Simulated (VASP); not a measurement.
Write the native input for VASP 6.6.1 that does the following.

- Task: single point
- Functional: PBE
- Potentials or basis: VASP PAW PBE potentials, release 64 (K_sv, H)
- Cutoff: 400 eV
- k mesh: 2 × 2 × 2, shifted
- Occupations: gaussian, width 0.1 eV
- Spin: no spin polarisation
- Dipole correction: no
- Further INCAR settings: ALGO = Normal; EDIFF = 1e-06; NBANDS = 86

The structure of K16H (a cell with a defect) lies in POSCAR:

```
K16H
1.0
   10.5652584730      0.0000000000      0.0000000000
    0.0000000000     10.5652584730      0.0000000000
    0.0000000000      0.0000000000     10.5652584730
K H
16 1
Direct
    0.0175318948      0.0320605502      0.0000130617
    0.4964004443     -0.0103896180     -0.0000832919
    0.0094125478      0.4602512104      0.0000672960
    0.0086585672      0.0115743501      0.5000725740
    0.2534993353      0.2538739593      0.2270032490
    0.5137895125      0.5128920427     -0.0000300986
    0.4846176753     -0.0069812774      0.4999703522
    0.7342579474      0.2432496097      0.2543010194
   -0.0027269565      0.4870391967      0.5000085908
    0.2379302888      0.7431176454      0.2460139529
    0.2536812523      0.2539120086      0.7728972292
    0.4953883536      0.5049568843      0.4999012578
    0.7659693344      0.7556592222      0.2468764968
    0.7342256718      0.2433275065      0.7455595166
    0.2379708936      0.7430490243      0.7539022373
    0.7659515402      0.7556050825      0.7530541747
    0.1467412278      0.2475338400     -0.0001102671
```

One way to write it, as run:

INCAR

```
SYSTEM = K16H
PREC = Accurate
ENCUT = 400
EDIFF = 1E-6
ISMEAR = 0
SIGMA = 0.1
LREAL = .FALSE.
LASPH = .TRUE.
NELM = 120
ALGO = Normal
ISIF = 2
LWAVE = .FALSE.
LCHARG = .FALSE.
GGA = PE
NBANDS = 86
GGA_COMPAT = .FALSE.
```

KPOINTS

```
Automatic mesh
0
Gamma
  2 2 2
  0.5 0.5 0.5
```

Potentials or basis: VASP PAW PBE potentials, release 64 (K_sv, H).

The run is started by

```bash
$ cat potpaw_PBE.64/K_sv/POTCAR potpaw_PBE.64/H/POTCAR > POTCAR
$ mpirun -np 1 vasp_std > vasp.out
```

It gave:

```yaml
Pressure: 0.0 GPa
Largest_force: 0.027 eV/Å
Band_gap_on_the_k_mesh: zero (an odd number of electrons rules out a gap without spin polarisation)
```

Run time: 4.5 min on 1 thread of AMD EPYC 9R45 96-Core Processor (Zen 5) (shared host), peak memory 0.75 GiB.
